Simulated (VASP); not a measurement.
Wanted: the native input for a VASP 6.6.1 run.

| Quantity | Value |
| --- | --- |
| Task | single point |
| Functional | PBE |
| Potentials or basis | VASP PAW PBE potentials, release 64 (Mg, C) |
| Cutoff | 600 eV |
| k mesh | 3 × 3 × 5 |
| Occupations | gaussian, width 0.2 eV |
| Spin | no spin polarisation |
| Dipole correction | no |
| Further INCAR settings | ALGO = Normal; EDIFF = 1e-06; NBANDS = 16 |

The structure of Mg2C3 lies in POSCAR:

```
Mg2C3
1.0
    4.5566602106      0.0000000000      0.0000000000
    0.0000000000      4.5566602106      0.0000000000
    0.0000000000      0.0000000000      2.7239629529
Mg C
2 3
Direct
    0.0000000000      0.5000000000      0.0000000000
    0.5000000000      0.0000000000      0.0000000000
    0.5000000000      0.5000000000      0.0000000000
    0.0000000000      0.0000000000      0.7487959714
    0.0000000000      0.0000000000      0.2512040286
```

The cell was generated, and may not be a known phase.

These files were run (other wordings do the same):

INCAR

```
ALGO = Normal ; EDIFF = 1E-6
ENCUT = 600 ; GGA = PE
GGA_COMPAT = False ; ISIF = 2
ISMEAR = 0 ; LASPH = True
LCHARG = False ; LREAL = False
LWAVE = False ; NBANDS = 16
NELM = 120 ; PREC = Accurate
SIGMA = 0.2
```

KPOINTS

```
k-points
0
Gamma
  3 3 5
```

Potentials or basis: VASP PAW PBE potentials, release 64 (Mg, C).

The run is started by

```bash
$ cat potpaw_PBE.64/Mg/POTCAR potpaw_PBE.64/C/POTCAR > POTCAR
$ mpirun -np 1 vasp_std > vasp.out
```

Results of the run:

```yaml
Pressure: -0.6 GPa
Largest_force: 0.020 eV/Å
Band_gap_on_the_k_mesh: zero (bands 8 and 9 overlap by 3.85 eV)
```

Caveat: the k points lie up to 0.46 Å⁻¹ apart, too coarse for converged energies and pressures of a metal.

It took 11 s on 1 thread of Intel(R) Xeon(R) Processor (Emerald Rapids), on a shared host, peak memory 0.17 GiB.
